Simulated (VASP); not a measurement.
# Al27As26 (a cell with a defect) in VASP: single point with PBE

Aim: the single point of Al27As26 (a cell with a defect) with PBE.

All numbers are computed with VASP 6.6.1; they aren't measurements. Logs are shortened: lines on timing, memory, paths and dates and some standing lists are left out, and cuts for length are marked.

### Step 1. The cell of the first run

The cell holds a defect, 53 atoms: a = 12.008 Å, b = 12.008 Å, c = 12.008 Å, α = 60.00°, β = 60.00°, γ = 60.00°.

### Step 2. Single point, PBE, collinear spin (atoms taken out, then relaxed in part)

INCAR

```
SYSTEM = Al27As26
ALGO     = Normal         ! electronic algorithm
EDIFF    = 1E-6           ! SCF threshold, eV
ENCUT    = 400            ! plane-wave cutoff, eV
GGA      = PE             ! functional
GGA_COMPAT= .False.      
ISIF     = 2              ! what is computed and relaxed
ISMEAR   = -1             ! smearing method
ISPIN    = 2              ! spin polarisation
KPAR     = 2            
LASPH    = .True.         ! aspherical terms in the spheres
LCHARG   = .False.        ! write CHGCAR
LORBIT   = 11             ! projections on sites
LREAL    = Auto         
LWAVE    = .False.        ! write WAVECAR
MAGMOM   = 0.5 0.5 0 0.5 0 0 0 0 0 0.5 0 0 0 0 0 0 0 0 0 0 0 0 0 0 0 0 0 0 0 0 0 0 0 0 0 0 0 0 0 0 0 0 0 0 0 0 0 0 0 0 0 0 0 ! initial moments
NBANDS   = 142            ! bands
NCORE    = 2            
NELECT   = 210.0        
NELM     = 200            ! most SCF steps
PREC     = Accurate       ! precision mode
SIGMA    = 0.01           ! smearing width, eV
```

KPOINTS

```
k-points
0
Gamma
  2 2 2
  0 0 0
```

POSCAR

```
Al27As26
1.0
    0.0000000000      8.4912000000      8.4912000000
    8.4912000000      0.0000000000      8.4912000000
    8.4912000000      8.4912000000      0.0000000000
Al As
27 26
Direct
    0.0025896189      0.0025896189      0.0025896189
    0.0025896189      0.0025896189      0.3255644765
   -0.0008409694     -0.0008409694      0.6675076361
    0.0025896189      0.3255644765      0.0025896189
   -0.0008745700      0.3340169102      0.3340169102
   -0.0008745700      0.3340169102      0.6661740828
   -0.0008409694      0.6675076361     -0.0008409694
   -0.0008745700      0.6661740828      0.3340169102
   -0.0008409694      0.6675076361      0.6675076361
    0.3255644765      0.0025896189      0.0025896189
    0.3340169102     -0.0008745700      0.3340169102
    0.3340169102     -0.0008745700      0.6661740828
    0.3340169102      0.3340169102     -0.0008745700
    0.3333333333      0.3333333333      0.3333333333
    0.3340169102      0.3340169102      0.6661740828
    0.3340169102      0.6661740828     -0.0008745700
    0.3340169102      0.6661740828      0.3340169102
    0.3339342481      0.6664663617      0.6664663617
    0.6675076361     -0.0008409694     -0.0008409694
    0.6661740828     -0.0008745700      0.3340169102
    0.6675076361     -0.0008409694      0.6675076361
    0.6661740828      0.3340169102     -0.0008745700
    0.6661740828      0.3340169102      0.3340169102
    0.6664663617      0.3339342481      0.6664663617
    0.6675076361      0.6675076361     -0.0008409694
    0.6664663617      0.6664663617      0.3339342481
    0.6664663617      0.6664663617      0.6664663617
    0.0839678720      0.0839678720      0.4135410524
    0.0839678720      0.0839678720      0.7518565369
    0.0839678720      0.4135410524      0.0839678720
    0.0838172476      0.4165053619      0.4165053619
    0.0839678720      0.4135410524      0.7518565369
    0.0839678720      0.7518565369      0.0839678720
    0.0839678720      0.7518565369      0.4135410524
    0.0841638330      0.7497231668      0.7497231668
    0.4135410524      0.0839678720      0.0839678720
    0.4165053619      0.0838172476      0.4165053619
    0.4135410524      0.0839678720      0.7518565369
    0.4165053619      0.4165053619      0.0838172476
    0.4165053619      0.4165053619      0.4165053619
    0.4168334795      0.4168334795      0.7498331872
    0.4135410524      0.7518565369      0.0839678720
    0.4168334795      0.7498331872      0.4168334795
    0.4168334795      0.7498331872      0.7498331872
    0.7518565369      0.0839678720      0.0839678720
    0.7518565369      0.0839678720      0.4135410524
    0.7497231668      0.0841638330      0.7497231668
    0.7518565369      0.4135410524      0.0839678720
    0.7498331872      0.4168334795      0.4168334795
    0.7498331872      0.4168334795      0.7498331872
    0.7497231668      0.7497231668      0.0841638330
    0.7498331872      0.7498331872      0.4168334795
    0.7497231668      0.7497231668      0.7497231668
```

Potentials or basis: VASP PAW PBE potentials, release 64 (Al, As).

Started as:

```bash
cat potpaw_PBE.64/Al/POTCAR potpaw_PBE.64/As/POTCAR > POTCAR
mpirun -np 4 vasp_std > vasp.out
```

OUTCAR:

```text
SYSTEM = Al27As26
   EDIFF = 1E-6
   ENCUT = 400
   GGA = PE
   ISIF = 2
   ISMEAR = -1
   ISPIN = 2
   LASPH = .True.
   LORBIT = 11
   LREAL = Auto
   NELECT = 210.0
   NELM = 200
   PREC = Accurate

 ion  position               nearest neighbor table
   1  0.003  0.003  0.003-  29 2.46  33 2.46  45 2.46
   2  0.003  0.003  0.326-  34 2.46  46 2.46  28 2.46
   3  0.999  0.999  0.668-  35 2.45  47 2.45  29 2.49  28 2.49
   4  0.003  0.326  0.003-  32 2.46  48 2.46  30 2.46
   5  0.999  0.334  0.334-  49 2.44  31 2.45  28 2.45  30 2.45
   6  0.999  0.334  0.666-  50 2.44  31 2.45  29 2.45  32 2.45
   7  0.999  0.668  0.999-  35 2.45  51 2.45  33 2.49  30 2.49
   8  0.999  0.666  0.334-  52 2.44  31 2.45  33 2.45  34 2.45
   9  0.999  0.668  0.668-  53 2.45  35 2.45  32 2.49  34 2.49
  10  0.326  0.003  0.003-  38 2.46  42 2.46  36 2.46
  11  0.334  0.999  0.334-  43 2.44  37 2.45  28 2.45  36 2.45
  12  0.334  0.999  0.666-  44 2.44  37 2.45  29 2.45  38 2.45
  13  0.334  0.334  0.999-  41 2.44  39 2.45  30 2.45  36 2.45
  14  0.333  0.333  0.333-  31 2.45  37 2.45  39 2.45  40 2.45
  15  0.334  0.334  0.666-  41 2.44  40 2.45  32 2.45  38 2.45
  16  0.334  0.666  0.999-  44 2.44  39 2.45  33 2.45  42 2.45
[... 35 lines left out ...]
  52  0.750  0.750  0.417-   8 2.44  20 2.44  27 2.45  26 2.45
  53  0.750  0.750  0.750-   9 2.45  21 2.45  25 2.45  27 2.45

  LATTYP: Found a face centered cubic cell.
 ALAT       =    16.9824000000

  Lattice vectors:

 A1 = (   0.0000000000,   8.4912000000,   8.4912000000)
 A2 = (   8.4912000000,   0.0000000000,   8.4912000000)
 A3 = (   8.4912000000,   8.4912000000,   0.0000000000)

Analysis of symmetry for initial positions (statically):
=====================================================================
 Subroutine PRICEL returns:
 Original cell was already a primitive cell.

 Routine SETGRP: Setting up the symmetry group for a
 face centered cubic supercell.

 Subroutine GETGRP returns: Found 24 space group operations
 (whereof  6 operations were pure point group operations)
 out of a pool of 48 trial point group operations.

The static configuration has the point symmetry C_3v.
 The point group associated with its full space group is T_d .

Analysis of symmetry for dynamics (positions and initial velocities):
=====================================================================
 Subroutine PRICEL returns:
 Original cell was already a primitive cell.

 Routine SETGRP: Setting up the symmetry group for a
 face centered cubic supercell.

 Subroutine GETGRP returns: Found 24 space group operations
 (whereof  6 operations were pure point group operations)
 out of a pool of 48 trial point group operations.

The dynamic configuration has the point symmetry C_3v.
 The point group associated with its full space group is T_d .

Analysis of structural, dynamic, and magnetic symmetry:
=====================================================================
 Subroutine PRICEL returns:
 Original cell was already a primitive cell.

 Routine SETGRP: Setting up the symmetry group for a
 face centered cubic supercell.

 Subroutine GETGRP returns: Found 24 space group operations
 (whereof  6 operations were pure point group operations)
 out of a pool of 48 trial point group operations.

The overall configuration has the point symmetry C_3v.
 The point group associated with its full space group is T_d .

 Subroutine INISYM returns: Found 24 space group operations
 (whereof  6 operations are pure point group operations),
 and found     1 'primitive' translations

----------------------------------------------------------------------------------------

[... 165 lines left out ...]
   ICHARG =      2    charge: 1-file 2-atom 10-const
   ISPIN  =      2    spin polarized calculation?
   LNONCOLLINEAR =      F non collinear calculations
   LSORBIT =      F    spin-orbit coupling
   LASPH  =      T    aspherical Exc in radial PAW
   ENCUT  =  400.0 eV  29.40 Ry    5.42 a.u.  19.58 19.58 19.58*2*pi/ulx,y,z
   NELM   =    200;   NELMIN=  2; NELMDL= -5     # of ELM steps
   EDIFF  = 0.1E-05   stopping-criterion for ELM
   LREAL  =      T    real-space projection
   EDIFFG = 0.1E-04   stopping-criterion for IOM
   NSW    =      0    number of steps for IOM
   IBRION =     -1    ionic relax: 0-MD 1-quasi-New 2-CG
   NFREE  =      0    steps in history (QN), initial steepest desc. (CG)
   ISIF   =      2    stress and relaxation
   ISYM   =      2    0-nonsym 1-usesym 2-fastsym
   POTIM  = 0.5000    time-step for ionic-motion
   TEBEG  =    0.0;   TEEND  =   0.0 temperature during run
   PSTRESS=    0.0 pullay stress
   NELECT =     210.0000    total number of electrons
   NUPDOWN=      -1.0000    fix difference up-down
   EMIN   =  10.00;   EMAX   =-10.00  energy-range for DOS
   EFERMI =   0.00;   METHOD = LEGACY
   ISMEAR =    -1;   SIGMA  =   0.01  broadening in eV -4-tet -1-fermi 0-gaus
   EFERMI_NEDOS =   21; number of points for ismear=-14 and -15
   IALGO  =     38    algorithm
   IMIX   =      4    mixing-type and parameters
     AMIX     =   0.40;   BMIX     =  1.00
     AMIX_MAG =   1.60;   BMIX_MAG =  1.00
  volume/ion in A,a.u.               =      23.10       155.90
  Fermi-wavevector in a.u.,A,eV,Ry     =   0.909569  1.718836 11.256308  0.827315
  Thomas-Fermi vector in A             =   2.033629
   LORBIT       =     11    0 simple, 1 ext, 2 COOP (PROOUT), +10 PAW based schemes
   GGA     = PE    functional components
   LHFCALC =     F    Hartree Fock is set to
   AEXX    =    0.0000 exact exchange contribution
   IVDW    =     0    specifies the selected vdW correction
   LEPSILON=     F    determine dielectric tensor
   LRPA    =     F    only Hartree local field effects (RPA)
 spin polarized calculation
  energy-cutoff  :      400.00
  volume of cell :     1224.44
 maximum number of plane-waves:     22292
 NGX is ok and might be reduce to    80

 number of electron     210.0000002 magnetization       0.0003076

 number of electron     210.0000002 magnetization      -0.0000598

 Free energy of the ion-electron system (eV)
  ---------------------------------------------------
  ext. energy  EPLUGINS =         0.00000000
  ---------------------------------------------------
  free energy    TOTEN  =      -248.98223307 eV

  energy without entropy =     -248.98223307  energy(sigma->0) =     -248.98223307

 E-fermi :   3.9295     XC(G=0):  -8.9494

 val. band max:        3.6836317460   @ k =   0.0000   0.0000   0.0000
 cond. band min:       4.5537728136   @ k =   0.5000   0.5000   0.0000
 fundamental gap:      0.8701410676
 Fermi energy:         3.9295044142

 spin component 1

 k-point     1 :       0.0000    0.0000    0.0000
  band No.  band energies     occupation
      1      -8.0435      1.00000
      2      -7.1457      1.00000
      3      -7.1457      1.00000
      4      -7.1457      1.00000
      5      -7.1363      1.00000
      6      -7.1363      1.00000
[... 349 lines left out ...]
    116       6.7975      0.00000
    117       6.9088      0.00000
 Fermi energy:         3.9295044142

 spin component 2

 k-point     1 :       0.0000    0.0000    0.0000
  band No.  band energies     occupation
      1      -8.0435      1.00000
      2      -7.1457      1.00000
      3      -7.1457      1.00000
      4      -7.1457      1.00000
      5      -7.1363      1.00000
      6      -7.1363      1.00000
[... 349 lines left out ...]
    116       6.7975      0.00000
    117       6.9088      0.00000
 [bands above 117 left out]

------------------------ aborting loop because EDIFF is reached ----------------------------------------

  FORCE on cell =-STRESS in cart. coord.  units (eV):
  Direction    XX          YY          ZZ          XY          YZ          ZX
  --------------------------------------------------------------------------------------
  -------------------------------------------------------------------------------------
  Total        7.0833954      7.0833954      7.0833954     -0.0000000      0.0000000      0.0000000
  in kB        9.2686154      9.2686154      9.2686154     -0.0000000      0.0000000      0.0000000
  external PRESSURE =       9.2686154 kB  Pullay stress =       0.0000000 kB

 VOLUME and BASIS-vectors are now :
 -----------------------------------------------------------------------------
  energy-cutoff  :      400.00
  volume of cell :     1224.44
      direct lattice vectors                 reciprocal lattice vectors
     0.000000000  8.491200000  8.491200000    -0.058884492  0.058884492  0.058884492
     8.491200000  0.000000000  8.491200000     0.058884492 -0.058884492  0.058884492
     8.491200000  8.491200000  0.000000000     0.058884492  0.058884492 -0.058884492

 POSITION                                       TOTAL-FORCE (eV/Angst)
 -----------------------------------------------------------------------------------
      0.04398      0.04398      0.04398         0.015263      0.015263      0.015263
      2.78642      2.78642      0.04398        -0.015263     -0.015263      0.015263
     14.15200     14.15200     16.96812        -0.000000     -0.000000     -0.000267
      2.78642      0.04398      2.78642        -0.015263      0.015263     -0.015263
      5.67241     11.31998     11.31998        -0.010093      0.004323      0.004323
      8.49282     14.14039     11.31998        -0.004323      0.010093      0.004323
[... 45 lines left out ...]
      9.90640      9.90640     12.73397        -0.000000     -0.000000     -0.002924
     12.73210     12.73210     12.73210         0.003926      0.003926      0.003926
 -----------------------------------------------------------------------------------
    total drift:                                0.000022      0.000022      0.000022

  FREE ENERGIE OF THE ION-ELECTRON SYSTEM (eV)
  ---------------------------------------------------
  free  energy   TOTEN  =      -248.9822330660 eV

  energy  without entropy=     -248.9822330660  energy(sigma->0) =     -248.98223307

 total charge

# of ion       s       p       d       tot
------------------------------------------
    1        0.418   0.320   0.000   0.739
    2        0.418   0.320   0.000   0.739
    3        0.403   0.359   0.000   0.762
    4        0.418   0.320   0.000   0.739
    5        0.403   0.370   0.000   0.773
    6        0.403   0.370   0.000   0.773
[... 45 lines left out ...]
   52        1.191   1.690   0.024   2.905
   53        1.191   1.687   0.025   2.903
--------------------------------------------------
tot         41.940  53.330   0.635  95.905

 magnetization (x)

# of ion       s       p       d       tot
------------------------------------------
    1       -0.000   0.000   0.000  -0.000
    2       -0.000   0.000   0.000  -0.000
    3       -0.000   0.000   0.000  -0.000
    4       -0.000   0.000   0.000  -0.000
    5       -0.000   0.000   0.000  -0.000
    6       -0.000   0.000   0.000  -0.000
[... 45 lines left out ...]
   52       -0.000   0.000   0.000  -0.000
   53        0.000  -0.000  -0.000  -0.000
--------------------------------------------------
tot         -0.000   0.000   0.000   0.000
```

Run time: 14 min. Hardware: 4 MPI ranks of Oxide Virtual Turin-like, shared host; peak memory 0.88 GiB.

Results:

* Free energy: -248.9822 eV
* Largest force: 0.028 eV/Å
* Net moment: 0.00 μB per cell
* Valence electrons inside the program's atomic spheres: Al 0.74, 0.76, 0.77 (each value once); As 2.88, 2.90 (each value once)

Forces in eV/Å, atoms in the order of the input:
```
Al   0.015  0.015  0.015
Al  -0.015 -0.015  0.015
Al   0.000  0.000  0.000
Al  -0.015  0.015 -0.015
Al  -0.010  0.004  0.004
Al  -0.004  0.010  0.004
Al   0.000  0.000  0.000
Al  -0.004  0.004  0.010
Al   0.000  0.000  0.000
Al   0.015 -0.015 -0.015
Al   0.004 -0.010  0.004
Al   0.010 -0.004  0.004
Al   0.004  0.004 -0.010
Al   0.000  0.000  0.000
Al  -0.004 -0.004 -0.010
Al   0.010  0.004 -0.004
Al  -0.004 -0.010 -0.004
Al  -0.016  0.016  0.016
Al   0.000  0.000  0.000
Al   0.004 -0.004  0.010
Al   0.000  0.000  0.000
Al   0.004  0.010 -0.004
Al  -0.010 -0.004 -0.004
Al   0.016 -0.016  0.016
Al   0.000  0.000  0.000
Al   0.016  0.016 -0.016
Al  -0.016 -0.016 -0.016
As   0.006  0.006  0.003
As  -0.006 -0.006  0.003
As   0.006  0.003  0.006
As   0.003 -0.003 -0.003
As  -0.003 -0.006  0.006
As  -0.006  0.003 -0.006
As  -0.003  0.006 -0.006
As   0.004 -0.004 -0.004
As   0.003  0.006  0.006
As  -0.003  0.003 -0.003
As  -0.006 -0.003  0.006
As  -0.003 -0.003  0.003
As   0.003  0.003  0.003
As   0.000  0.000  0.003
As  -0.006  0.006 -0.003
As   0.000  0.003  0.000
As  -0.003  0.000  0.000
As   0.003 -0.006 -0.006
As   0.006 -0.003 -0.006
As  -0.004  0.004 -0.004
As   0.006 -0.006 -0.003
As   0.003  0.000  0.000
As   0.000 -0.003  0.000
As  -0.004 -0.004  0.004
As   0.000  0.000 -0.003
As   0.004  0.004  0.004
```

Caveat: the cell carries a net charge on a neutralising background, which shifts energy and pressure; the cell differs from its parent crystal (atoms taken out, then relaxed in part); the cell is charged against a uniform background, so pressure and absolute levels hang on convention.
